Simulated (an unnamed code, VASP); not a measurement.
**Al in VASP and in the unnamed code**

```
Al
1.0
     2.83628    0.00000    0.05318
    -1.41814    2.45629   -0.02659
     0.17479    0.00000    9.32215
Al
4
Direct
  0.00000 0.00000 0.00000
  0.33333 0.66667 0.25000
  0.00000 0.00000 0.50000
  0.66667 0.33333 0.75000
```

Change from the starting cell: strain +0.0375 x Voigt [0, 0, 0, 0, 1, 0], atoms carried along.

Alike in both runs: task single point; functional PBEsol; k mesh 18 × 18 × 6; occupations gaussian, width 0.15 eV; no spin polarisation.

|  | VASP | unnamed code |
| --- | --- | --- |
| version | VASP 6.6.1 | unnamed code |
| potentials or method | VASP PAW PBE potentials, release 64 (Al) | scalar-relativistic, plane waves, PAW |
| plane-wave cutoff (eV) | 520 | 420 |
| valence electrons in the cell | 12 | 12 |

The unnamed code gave:

| Property | Result |
| --- | --- |
| gap on the k mesh at the Fermi level (eV) | none |
| pressure (GPa) | 0.1 |
| traceless stress, the component that is largest in VASP (GPa) | -1.00 |

Q: Estimate VASP's values.

A: gap on the k mesh at the Fermi level (eV): none; pressure (GPa): 0.2; traceless stress, the component that is largest in VASP (GPa): -1.01.

VASP's potentials were made for PBE, not for PBEsol. A gap of «none» marks a metal or a gap that the smearing closes. With one functional, cell and mesh, what is left measures potentials, basis and numerics.

Cost of the runs:

- unnamed code: 38 s of wall time on 1 thread of an Intel Xeon at 2.5 GHz (Skylake/Cascade Lake), started by `dft run input.yaml --threads 1 --pin off --max-ram 2560MiB --backend cpu --events-out ev --progress --plain --runs-dir out`.

Each time is that of a single run on a host shared with other jobs, which can slow it. A run may also have computed things that aren't shown. The unnamed code was a development build. These times show the scale of the cost.
